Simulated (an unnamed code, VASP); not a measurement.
**Two plane-wave programs on Te2Mo**

The input INCAR:

```
PREC = Accurate ; ENCUT = 520
EDIFF = 1E-6 ; ISMEAR = 0
SIGMA = 0.05 ; LREAL = F
LASPH = T ; NELM = 80
ALGO = Normal ; ISIF = 2
LWAVE = F ; LCHARG = T
LDIPOL = T ; IDIPOL = 3
DIPOL = 0.5 0.5 0.428 ; GGA = PE
IVDW = 12 ; LELF = T
LVHAR = T ; LVACPOTAV = T
NBANDS = 35
```

KPOINTS

```
Automatic mesh
0
Gamma
  9 9 1
```

The input POSCAR:

```
Te2Mo
1.0
    3.5038816881      0.0000000000      0.0000000000
   -1.7519408440      3.0344505538      0.0000000000
    0.0000000000      0.0000000000     24.7677198395
Te Mo
4 2
Direct
    0.3333333333      0.6666666667      0.1816881017
    0.3333333333      0.6666666667      0.3284056818
    0.5000000000      0.6666666667      0.5274550909
    0.5000000000      0.6666666667      0.6741726710
    0.6666666667      0.3333333333      0.2550468917
    0.8333333333      0.3333333333      0.6008138810
```

Input for the unnamed code:

```yaml
crystal:
  lattice:
    - [3.5038816881, 0.0, 0.0]
    - [-1.751940844, 3.0344505538, 0.0]
    - [0.0, 0.0, 24.7677198395]
  atoms:
    - { symbol: Te, position: [0.3333333333, 0.6666666667, 0.1816881017] }
    - { symbol: Mo, position: [0.6666666667, 0.3333333333, 0.2550468917] }
    - { symbol: Te, position: [0.3333333333, 0.6666666667, 0.3284056818] }
    - { symbol: Te, position: [0.5, 0.6666666667, 0.5274550909] }
    - { symbol: Mo, position: [0.8333333333, 0.3333333333, 0.600813881] }
    - { symbol: Te, position: [0.5, 0.6666666667, 0.674172671] }
basis:
  ecutwfc: 420
kpoints:
  mp_grid: { grid: [9, 9, 1] }
hamiltonian:
  xc: pbe
  pseudopotentials: { kind: paw, paw: { folder: soft_1 } }
  dispersion: d3bj
scf:
  occupations: { method: gaussian, width: 0.05 }
output:
  forces: true
  eigenvalues: true
efield:
  axis: 3
  dipole_correction: true
  ramp_width: 0.04
```

Alike in both runs: task single point; functional PBE; dispersion D3(BJ); k mesh 9 × 9 × 1; occupations gaussian, width 0.05 eV; no spin polarisation.

```csv
,VASP,unnamed code
version,VASP 6.6.1,unnamed code
potentials or method,"VASP PAW PBE potentials, release 64 (Te, Mo_sv)","scalar-relativistic, plane waves, PAW"
plane-wave cutoff (eV),520,420
valence electrons in the cell,52,92
```

VASP gave:

| Property | Result |
| --- | --- |
| gap on the k mesh at the Fermi level (eV) | 1.18 |
| least direct gap on the mesh (eV) | 1.18 |
| rms of the force components (eV/Å) | 0.030 |

Problem. What did the unnamed code give for the same quantities?

Solution. gap on the k mesh at the Fermi level (eV): 1.18; least direct gap on the mesh (eV): 1.18; rms of the force components (eV/Å): 0.026.

VASP's potentials hold 52 valence electrons a cell and the unnamed code's 92, so a difference there can come from the potentials and not from the codes.

Neither program's run includes spin-orbit coupling.

Cost of the runs:

|  | unnamed code | VASP |
| --- | --- | --- |
| wall time | 33 s | not given |
| run on | 2 threads | 1 core |
| processor | Arm Neoverse V2 | Intel Xeon Platinum 8375C (Ice Lake) |
| launch command | `dft run input.yaml --threads 2 --pin off --max-ram 6144MiB --backend cpu --events-out ev --progress --plain --runs-dir out` | `mpirun -np 1 vasp_std > vasp.out` |

Each time is that of a single run on a host shared with other jobs, which can slow it. A run may also have computed things that aren't shown. The unnamed code was a development build.
